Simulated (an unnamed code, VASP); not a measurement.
**One calculation of MgSe, two programs**

```
CELL_PARAMETERS angstrom
0.00000 2.96843 2.96843
2.96843 0.00000 2.96843
2.96843 2.96843 0.00000
ATOMIC_POSITIONS crystal
Mg 0.00000 0.00000 0.00000
Se 0.25000 0.25000 0.25000
```

Alike in both runs: functional PBEsol; k mesh 8 × 8 × 8; occupations gaussian, width 0.02 eV; no spin polarisation.

The unnamed code relaxed the structure, and its values are those at the end. VASP's run is a single point on that final structure, the one shown.

|  | VASP | unnamed code |
| --- | --- | --- |
| version | VASP 6.6.1 | unnamed code |
| potentials or method | VASP PAW PBE potentials, release 64 (Mg, Se), cutoff 600 eV | scalar-relativistic, plane waves, PAW |
| valence electrons in the cell | 8 | 26 |

```csv
,VASP,unnamed code,unnamed code less VASP
gap on the k mesh at the Fermi level (eV),2.52,2.52,-0.002
least direct gap on the mesh (eV),2.52,2.52,-0.002
pressure (GPa),0.0,0.0,0.00
```

VASP's potentials were made for PBE, not for PBEsol, and the unnamed code warns of the same on its side. VASP's potentials hold 8 valence electrons a cell and the unnamed code's 26, so a difference there can come from the potentials and not from the codes.

Cost of the runs:

|  | unnamed code | VASP |
| --- | --- | --- |
| wall time | 1.2 s | not given |
| run on | 4 threads | 1 core |
| processor | AMD EPYC 9R45 (Zen 5) | Intel Xeon 8259CL |
| launch command | `dft run input.yaml --threads 4 --pin off --max-ram 10240MiB --backend cpu --events-out ev --progress --plain --runs-dir out` | `mpirun -np 1 vasp_std > vasp.out` |

Each time is that of a single run on a host shared with other jobs, which can slow it. The unnamed code's time covers its whole relaxation, of 4 steps. The unnamed code was a development build.
